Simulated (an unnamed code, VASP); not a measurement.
Ca3Ta in VASP and in the unnamed code

```
Ca Ta
1.0
     7.19347    0.00000    0.00000
    -3.59674    6.22973    0.00000
     0.00000    0.00000    5.52621
Ca Ta
6 2
Direct
  0.82193 0.64387 0.25000
  0.17807 0.82193 0.75000
  0.35613 0.17807 0.25000
  0.17807 0.35613 0.75000
  0.82193 0.17807 0.25000
  0.64387 0.82193 0.75000
  0.33333 0.66667 0.25000
  0.66667 0.33333 0.75000
```

Alike in both runs: functional PBE; k mesh 6 × 6 × 8; occupations gaussian, width 0.1 eV; no spin polarisation.

The unnamed code relaxed the structure, and its values are those at the end. VASP's run is a single point on that final structure, the one shown.

```csv
,VASP,unnamed code
version,VASP 6.6.1,unnamed code
potentials or method,"VASP PAW PBE potentials, release 64 (Ca_sv, Ta_pv)","scalar-relativistic, plane waves, PAW"
plane-wave cutoff (eV),520,420
valence electrons in the cell,82,86
```

|  | VASP | unnamed code | unnamed code less VASP |
| --- | --- | --- | --- |
| gap on the k mesh at the Fermi level (eV) | none | none | - |
| pressure (GPa) | 0.1 | 0.0 | -0.06 |
| rms of the force components (eV/Å) | 0.006 | 0.004 | -0.0014 |

A gap of «none» marks a metal or a gap that the smearing closes. VASP's potentials hold 82 valence electrons a cell and the unnamed code's 86, so a difference there can come from the potentials and not from the codes.

Neither program's run includes spin-orbit coupling.

Run times:

- unnamed code: 66 s of wall time on 1 thread of an Arm Neoverse V2, started by `dft run input.yaml --threads 1 --pin off --max-ram 2560MiB --backend cpu --events-out ev --progress --plain --runs-dir out`.

Each time is that of a single run on a host shared with other jobs, which can slow it. The unnamed code's time covers its whole relaxation, of 3 steps. The unnamed code was a development build.
